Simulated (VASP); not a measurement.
Set up this calculation in VASP 6.6.1, as the native input.

| Property | Result |
| --- | --- |
| Task | single point |
| Functional | r2SCAN |
| Potentials or basis | VASP PAW PBE potentials, release 64 (Sr_sv, Co, S) |
| Cutoff | 520 eV |
| k mesh | 4 × 4 × 2 |
| Occupations | fermi-dirac, width 0.1 eV |
| Spin | no spin polarisation |
| Dipole correction | no |
| Further INCAR settings | ALGO = Normal; EDIFF = 1e-07; NBANDS = 41 |

SrCoS2:

```
CELL_PARAMETERS angstrom
3.16511 3.19032 0.00000
3.16511 -3.19032 0.00000
0.00000 0.00000 -8.78643
ATOMIC_POSITIONS crystal
Sr 0.25000 0.75000 0.80190
Sr 0.75000 0.25000 0.19810
Co 0.25000 0.75000 0.40680
Co 0.75000 0.25000 0.59320
S 0.25000 0.75000 0.15040
S 0.75000 0.25000 0.84960
S 0.75000 0.75000 0.50000
S 0.25000 0.25000 0.50000
```

The input as run:

POSCAR

```
SrCoS2
1.0
    3.1651130000      3.1903210000      0.0000000000
    3.1651130000     -3.1903210000      0.0000000000
    0.0000000000      0.0000000000     -8.7864280000
Sr Co S
2 2 4
Direct
    0.2500000000      0.7500000000      0.8019000000
    0.7500000000      0.2500000000      0.1981000000
    0.2500000000      0.7500000000      0.4068000000
    0.7500000000      0.2500000000      0.5932000000
    0.2500000000      0.7500000000      0.1504000000
    0.7500000000      0.2500000000      0.8496000000
    0.7500000000      0.7500000000      0.5000000000
    0.2500000000      0.2500000000      0.5000000000
```

INCAR.step1

```
SYSTEM = SrCoS2
PREC = Accurate
ENCUT = 520
ISMEAR = -1
SIGMA = 0.1
LREAL = .False.
LASPH = .True.
NELM = 80
NBANDS = 41
GGA = PE
ALGO = Normal
EDIFF = 1E-4
LWAVE = .True.
LCHARG = .False.
```

INCAR.step2

```
SYSTEM = SrCoS2
PREC = Accurate
ENCUT = 520
EDIFF = 1E-7
ISMEAR = -1
SIGMA = 0.1
LREAL = .False.
LASPH = .True.
NELM = 80
ALGO = Normal
ISIF = 2
LWAVE = .False.
LCHARG = .False.
METAGGA = R2SCAN
LMIXTAU = .True.
NBANDS = 41
ISTART = 1
```

KPOINTS

```
regular mesh
0
Gamma
  4 4 2
  0 0 0
```

Potentials or basis: VASP PAW PBE potentials, release 64 (Sr_sv, Co, S).

Launch:

```sh
$ cat potpaw_PBE.64/Sr_sv/POTCAR potpaw_PBE.64/Co/POTCAR potpaw_PBE.64/S/POTCAR > POTCAR
$ cp INCAR.step1 INCAR
$ mpirun -np 1 vasp_std > vasp.out
$ cp INCAR.step2 INCAR
$ mpirun -np 1 vasp_std > vasp.out
```

Results of the run:

The pressure is -8.5 GPa. The largest force is 0.557 eV/Å. The band gap on the k mesh is zero (band 31 reaches 4.61 eV, above the bottom of band 32 at 3.74 eV).

Caveat: the PAW data sets were made with another functional, which shifts forces and pressure a little; the run has no spin polarisation.

It took 14 min on 1 thread of Oxide Virtual Turin-like Processor, with other jobs on the host, peak memory 0.34 GiB.
